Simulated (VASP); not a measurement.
MnO:

```
CELL_PARAMETERS angstrom
0.00000 2.22295 2.22295
2.22295 0.00000 2.22295
2.22295 2.22295 0.00000
ATOMIC_POSITIONS crystal
Mn 0.00000 0.00000 0.00000
O 0.50000 0.50000 0.50000
```

Base run:

- Program: VASP 6.6.1
- Functional: PBE
- Potentials or basis: VASP PAW PBE potentials, release 64 (Mn_pv, O)
- Cutoff: 600 eV
- k mesh: 8 × 8 × 8
- Occupations: fermi-dirac, width 0.15 eV
- Spin: no spin polarisation

Its results: pressure -31.3 GPa.

The run is repeated on the same cell with these changes: occupations from fermi-dirac, width 0.15 eV to gaussian, width 0.05 eV. What comes out?

Pressure -34.2 GPa.

Caveats: an odd number of electrons without spin polarisation forces a metal; a magnetic or distorted state may lie lower; the run has no spin polarisation.

Cost: of two timed runs behind this (PBE single point; inputs of 2 atoms), the shorter took 22 s of wall time and the longer 26 s, on one MPI rank of Intel Xeon Platinum 8375C (Ice Lake). The hosts were shared, so the times are rough.
